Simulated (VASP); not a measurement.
# GaSb (F-43m) in VASP: single point with HSE06

Aim: the single point of GaSb with HSE06.

Program: VASP 6.6.1. These are calculated values, not measurements. Logs are shortened: lines on timing, memory, paths and dates and some standing lists are left out, and cuts for length are marked.

### Step 1. The cell of the first run

It takes space group F-43m (No. 216, cubic). The conventional cell has a = 6.132 Å, b = 6.132 Å, c = 6.132 Å, α = 90.00°, β = 90.00°, γ = 90.00°. Ga (site symmetry -43m) has 4 Sb at 2.66 Å within 3.5 Å. Within 3.5 Å of Sb (site symmetry -43m) lie 4 Ga at 2.66 Å.

### Step 2. Single point, HSE06

File POSCAR:

```
GaSb
1.0
    0.0000000000      3.0658788003      3.0658788003
    3.0658788003      0.0000000000      3.0658788003
    3.0658788003      3.0658788003      0.0000000000
Ga Sb
1 1
Direct
    0.0000000000      0.0000000000      0.0000000000
    0.2500000000      0.2500000000      0.2500000000
```

File INCAR.step1:

```
ALGO = Normal
EDIFF = 1E-5
ENCUT = 520
GGA = PE
ISIF = 2
ISMEAR = -1
LASPH = True
LCHARG = False
LREAL = False
LWAVE = True
NBANDS = 16
NELM = 100
PREC = Accurate
SIGMA = 0.02
```

File INCAR.step2:

```
ALGO = Normal
EDIFF = 1E-7
ENCUT = 520
GGA = PE
HFSCREEN = 0.2079
ISIF = 2
ISMEAR = -1
ISTART = 1
LASPH = True
LCHARG = False
LHFCALC = True
LREAL = False
LWAVE = False
NBANDS = 16
NELM = 100
PREC = Accurate
PRECFOCK = Normal
SIGMA = 0.02
```

File KPOINTS:

```
k-points
0
Gamma
  6 6 6
```

Potentials or basis: VASP PAW PBE potentials, release 64 (Ga_d, Sb).

The run is started by

```console
cat potpaw_PBE.64/Ga_d/POTCAR potpaw_PBE.64/Sb/POTCAR > POTCAR
cp INCAR.step1 INCAR
mpirun -np 1 vasp_std > vasp.out
cp INCAR.step2 INCAR
mpirun -np 1 vasp_std > vasp.out
```

OUTCAR:

```text
EDIFF = 1E-7
   ENCUT = 520
   GGA = PE
   HFSCREEN = 0.2079
   ISIF = 2
   ISMEAR = -1
   ISTART = 1
   LASPH = True
   LHFCALC = True
   LREAL = False
   NELM = 100
   PREC = Accurate
   PRECFOCK = Normal

 ion  position               nearest neighbor table
   1  0.000  0.000  0.000-   2 2.66   2 2.66   2 2.66   2 2.66
   2  0.250  0.250  0.250-   1 2.66   1 2.66   1 2.66   1 2.66

  LATTYP: Found a face centered cubic cell.
 ALAT       =     6.1317576006

  Lattice vectors:

 A1 = (   0.0000000000,   3.0658788003,   3.0658788003)
 A2 = (   3.0658788003,   0.0000000000,   3.0658788003)
 A3 = (   3.0658788003,   3.0658788003,   0.0000000000)

Analysis of symmetry for initial positions (statically):
=====================================================================
 Subroutine PRICEL returns:
 Original cell was already a primitive cell.

 Routine SETGRP: Setting up the symmetry group for a
 face centered cubic supercell.

 Subroutine GETGRP returns: Found 24 space group operations
 (whereof 24 operations were pure point group operations)
 out of a pool of 48 trial point group operations.

The static configuration has the point symmetry T_d .

Analysis of symmetry for dynamics (positions and initial velocities):
=====================================================================
 Subroutine PRICEL returns:
 Original cell was already a primitive cell.

 Routine SETGRP: Setting up the symmetry group for a
 face centered cubic supercell.

 Subroutine GETGRP returns: Found 24 space group operations
 (whereof 24 operations were pure point group operations)
 out of a pool of 48 trial point group operations.

The dynamic configuration has the point symmetry T_d .

 Subroutine INISYM returns: Found 24 space group operations
 (whereof 24 operations are pure point group operations),
 and found     1 'primitive' translations

----------------------------------------------------------------------------------------

                                     Primitive cell

  volume of cell :      57.6361

  direct lattice vectors                    reciprocal lattice vectors
     0.000000000  3.065878800  3.065878800    -0.163085377  0.163085377  0.163085377
     3.065878800  0.000000000  3.065878800     0.163085377 -0.163085377  0.163085377
     3.065878800  3.065878800  0.000000000     0.163085377  0.163085377 -0.163085377

  length of vectors
     4.335807380  4.335807380  4.335807380     0.282472159  0.282472159  0.282472159

  position of ions in fractional coordinates (direct lattice)
     0.000000000  0.000000000  0.000000000
     0.250000000  0.250000000  0.250000000

  ion indices of the primitive-cell ions
   primitive index   ion index
                 1           1
                 2           2

----------------------------------------------------------------------------------------

 KPOINTS: k-points

Automatic generation of k-mesh.
 Grid dimensions read from file:
 generate k-points for:    6    6    6

 Generating k-lattice:

  Cartesian coordinates                     Fractional coordinates (reciprocal lattice)
    -0.027180896  0.027180896  0.027180896     0.166666667  0.000000000  0.000000000
     0.027180896 -0.027180896  0.027180896     0.000000000  0.166666667  0.000000000
     0.027180896  0.027180896 -0.027180896     0.000000000  0.000000000  0.166666667

  Length of vectors
     0.047078693  0.047078693  0.047078693

  Shift w.r.t. Gamma in fractional coordinates (k-lattice)
     0.000000000  0.000000000  0.000000000

 Subroutine IBZKPT returns following result:
 ===========================================

 Found     16 irreducible k-points:

 Following reciprocal coordinates:
            Coordinates               Weight
  0.000000  0.000000  0.000000      1.000000
  0.166667  0.000000  0.000000      8.000000
  0.333333  0.000000  0.000000      8.000000
  0.500000  0.000000  0.000000      4.000000
  0.166667  0.166667  0.000000      6.000000
  0.333333  0.166667  0.000000     24.000000
[... 8 lines left out ...]
 -0.333333  0.333333  0.166667     24.000000
 -0.333333  0.500000  0.166667     12.000000
   k-points           NKPTS =     16   k-points in BZ     NKDIM =    216   number of bands    NBANDS=     16
   number of dos      NEDOS =    301   number of ions     NIONS =      2
   total plane-waves  NPLWV =  32768
   dimension x,y,z NGX =    32 NGY =   32 NGZ =   32
   dimension x,y,z NGXF=    64 NGYF=   64 NGZF=   64
   ions per type =               1   1
   NGX,Y,Z   is equivalent  to a cutoff of  12.27, 12.27, 12.27 a.u.
   NGXF,Y,Z  is equivalent  to a cutoff of  24.54, 24.54, 24.54 a.u.
 SYSTEM =  unknown system
   PREC   = accura    normal or accurate (medium, high low for compatibility)
   ISTART =      1    job   : 0-new  1-cont  2-samecut
   ICHARG =      0    charge: 1-file 2-atom 10-const
   ISPIN  =      1    spin polarized calculation?
   LNONCOLLINEAR =      F non collinear calculations
   LSORBIT =      F    spin-orbit coupling
   LASPH  =      T    aspherical Exc in radial PAW
   ENCUT  =  520.0 eV  38.22 Ry    6.18 a.u.   8.06  8.06  8.06*2*pi/ulx,y,z
   NELM   =    100;   NELMIN=  2; NELMDL=  0     # of ELM steps
   EDIFF  = 0.1E-06   stopping-criterion for ELM
   LREAL  =      F    real-space projection
   EDIFFG = 0.1E-05   stopping-criterion for IOM
   NSW    =      0    number of steps for IOM
   IBRION =     -1    ionic relax: 0-MD 1-quasi-New 2-CG
   NFREE  =      0    steps in history (QN), initial steepest desc. (CG)
   ISIF   =      2    stress and relaxation
   ISYM   =      3    0-nonsym 1-usesym 2-fastsym
   POTIM  = 0.5000    time-step for ionic-motion
   TEBEG  =    0.0;   TEEND  =   0.0 temperature during run
   PSTRESS=    0.0 pullay stress
   NELECT =      18.0000    total number of electrons
   NUPDOWN=      -1.0000    fix difference up-down
   EMIN   =  10.00;   EMAX   =-10.00  energy-range for DOS
   EFERMI =   0.00;   METHOD = LEGACY
   ISMEAR =    -1;   SIGMA  =   0.02  broadening in eV -4-tet -1-fermi 0-gaus
   EFERMI_NEDOS =   21; number of points for ismear=-14 and -15
   IALGO  =     38    algorithm
   IMIX   =      1    mixing-type and parameters
     AMIX     =   0.40;   BMIX     =  1.00
     AMIX_MAG =   1.60;   BMIX_MAG =  1.00
  volume/ion in A,a.u.               =      28.82       194.47
  Fermi-wavevector in a.u.,A,eV,Ry     =   1.110710  2.098938 16.785191  1.233677
  Thomas-Fermi vector in A             =   2.247265
   LORBIT       =      0    0 simple, 1 ext, 2 COOP (PROOUT), +10 PAW based schemes
   GGA     = PE    functional components
   LHFCALC =     T    Hartree Fock is set to
   PRECFOCK=normal    Normal, Fast or Accurate (Low or Medium for compatibility)
   ENCUT4O =  -1.0   cutoff for four orbital integrals eV
   NKREDX  =     1    reduce k-point grid by
   NKREDY  =     1    reduce k-point grid by
   NKREDZ  =     1    reduce k-point grid by
   AEXX    =    0.2500 exact exchange contribution
   HFSCREEN=    0.2079 screening length (either q_TF or 0.3 A-1)
   HFSCREENC=   0.2079 screening length for correlation (either q_TF or 0.3 A-1)
   ENCUTFOCK=  -1.0 apply spherical cutoff to Coloumb kernel
   IVDW    =     0    specifies the selected vdW correction
   LEPSILON=     F    determine dielectric tensor
   LRPA    =     F    only Hartree local field effects (RPA)
 non-spin polarized calculation
  energy-cutoff  :      520.00
  volume of cell :       57.64
 maximum number of plane-waves:      1572
  NGX = 28; NGY = 28; NGZ = 28

 number of electron      17.9999989 magnetization

 Free energy of the ion-electron system (eV)
  ---------------------------------------------------
  ext. energy  EPLUGINS =         0.00000000
  ---------------------------------------------------
  free energy    TOTEN  =        -8.92541055 eV

  energy without entropy =       -8.92541055  energy(sigma->0) =       -8.92541055

 E-fermi :   4.8158     XC(G=0):  -7.5563

 val. band max:        4.4066323676   @ k =   0.0000   0.0000   0.0000
 cond. band min:       5.1962535099   @ k =   0.0000   0.0000   0.0000
 fundamental gap:      0.7896211423
 Fermi energy:         4.8158425960

 k-point     1 :       0.0000    0.0000    0.0000
  band No.  band energies     occupation
      1     -13.2434      2.00000
      2     -13.2434      2.00000
      3     -13.2434      2.00000
      4     -13.1927      2.00000
      5     -13.1927      2.00000
      6      -8.1007      2.00000
[... 8 lines left out ...]
     15      13.8367      0.00000
     16      13.8367      0.00000

 k-point     2 :       0.1667    0.0000    0.0000
  band No.  band energies     occupation
      1     -13.2478      2.00000
      2     -13.2407      2.00000
      3     -13.2407      2.00000
      4     -13.1930      2.00000
      5     -13.1930      2.00000
      6      -7.7935      2.00000
[... 8 lines left out ...]
     15      12.8210      0.00000
     16      12.8210      0.00000

 k-point     3 :       0.3333    0.0000    0.0000
  band No.  band energies     occupation
      1     -13.2565      2.00000
      2     -13.2358      2.00000
      3     -13.2358      2.00000
      4     -13.1931      2.00000
      5     -13.1931      2.00000
      6      -6.9707      2.00000
[... 8 lines left out ...]
     15      13.3796      0.00000
     16      13.3796      0.00000

 k-point     4 :       0.5000    0.0000    0.0000
  band No.  band energies     occupation
      1     -13.2608      2.00000
      2     -13.2336      2.00000
      3     -13.2336      2.00000
      4     -13.1928      2.00000
      5     -13.1928      2.00000
      6      -6.3193      2.00000
[... 8 lines left out ...]
     15      15.3356      0.00000
     16      15.3356      0.00000

 k-point     5 :       0.1667    0.1667    0.0000
  band No.  band energies     occupation
      1     -13.2521      2.00000
      2     -13.2381      2.00000
      3     -13.2381      2.00000
      4     -13.1948      2.00000
      5     -13.1919      2.00000
      6      -7.6883      2.00000
[... 8 lines left out ...]
     15      12.8940      0.00000
     16      14.2167      0.00000

 k-point     6 :       0.3333    0.1667    0.0000
  band No.  band energies     occupation
      1     -13.2596      2.00000
      2     -13.2337      2.00000
      3     -13.2329      2.00000
      4     -13.1962      2.00000
      5     -13.1915      2.00000
      6      -7.0177      2.00000
[... 8 lines left out ...]
     15      14.0545      0.00000
     16      14.4873      0.00000
[... 115 lines left out ...]
 k-point    13 :       0.5000    0.5000    0.0000
  band No.  band energies     occupation
      1     -13.2758      2.00000
      2     -13.2217      2.00000
      3     -13.2217      2.00000
      4     -13.2027      2.00000
      5     -13.1893      2.00000
      6      -5.4024      2.00000
[... 8 lines left out ...]
     15      16.4066      0.00000
     16      16.6380      0.00000

 k-point    14 :       0.5000    0.3333    0.1667
  band No.  band energies     occupation
      1     -13.2655      2.00000
      2     -13.2303      2.00000
      3     -13.2279      2.00000
      4     -13.1973      2.00000
      5     -13.1917      2.00000
      6      -6.2622      2.00000
[... 8 lines left out ...]
     15      14.4488      0.00000
     16      16.4631      0.00000

 k-point    15 :      -0.3333    0.3333    0.1667
  band No.  band energies     occupation
      1     -13.2675      2.00000
      2     -13.2296      2.00000
      3     -13.2256      2.00000
      4     -13.1968      2.00000
      5     -13.1926      2.00000
      6      -5.6778      2.00000
[... 8 lines left out ...]
     15      15.8977      0.00000
     16      16.0955      0.00000

 k-point    16 :      -0.3333    0.5000    0.1667
  band No.  band energies     occupation
      1     -13.2715      2.00000
      2     -13.2266      2.00000
      3     -13.2226      2.00000
      4     -13.1995      2.00000
      5     -13.1913      2.00000
      6      -5.3665      2.00000
[... 8 lines left out ...]
     15      15.4943      0.00000
     16      16.8468      0.00000

------------------------ aborting loop because EDIFF is reached ----------------------------------------

  FORCE on cell =-STRESS in cart. coord.  units (eV):
  Direction    XX          YY          ZZ          XY          YZ          ZX
  --------------------------------------------------------------------------------------
  -------------------------------------------------------------------------------------
  Total       -0.1156102     -0.1156102     -0.1156102      0.0000000      0.0000000     -0.0000000
  in kB       -3.2137490     -3.2137490     -3.2137490      0.0000000      0.0000000     -0.0000000
  external PRESSURE =      -3.2137490 kB  Pullay stress =       0.0000000 kB

 VOLUME and BASIS-vectors are now :
 -----------------------------------------------------------------------------
  energy-cutoff  :      520.00
  volume of cell :       57.64
      direct lattice vectors                 reciprocal lattice vectors
     0.000000000  3.065878800  3.065878800    -0.163085377  0.163085377  0.163085377
     3.065878800  0.000000000  3.065878800     0.163085377 -0.163085377  0.163085377
     3.065878800  3.065878800  0.000000000     0.163085377  0.163085377 -0.163085377

 POSITION                                       TOTAL-FORCE (eV/Angst)
 -----------------------------------------------------------------------------------
      0.00000      0.00000      0.00000         0.000000      0.000000      0.000000
      1.53294      1.53294      1.53294        -0.000000     -0.000000     -0.000000
 -----------------------------------------------------------------------------------
    total drift:                                0.000015      0.000002      0.000008

  FREE ENERGIE OF THE ION-ELECTRON SYSTEM (eV)
  ---------------------------------------------------
  free  energy   TOTEN  =        -8.9254105455 eV

  energy  without entropy=       -8.9254105455  energy(sigma->0) =       -8.92541055
```

Run time: 1.9 h. Hardware: 1 thread of Oxide Virtual Turin-like, shared host; peak memory 0.29 GiB.

Results:

- Free energy: -8.9254 eV
- Pressure: -0.3 GPa
- Band gap on the k mesh: 0.79 eV

Levels at points of the mesh, in eV from the valence-band top:
```csv
k point,band 6,band 7,band 8,band 9,band 10,band 11,band 12,band 13
"(0.00, 0.00, 0.00)",-12.51,0.00,0.00,0.00,0.79,3.48,3.48,3.48
"(0.50, 0.00, 0.00)",-10.73,-6.87,-1.23,-1.23,1.04,4.48,4.48,7.30
"(0.50, 0.50, 0.00)",-9.81,-7.35,-2.76,-2.76,1.49,1.83,9.85,9.85
```

Caveat: the PAW data sets were made with another functional, which shifts forces and pressure a little; spin-orbit coupling is left out, which moves the levels of the heavy elements. A k mesh can miss the band edges.
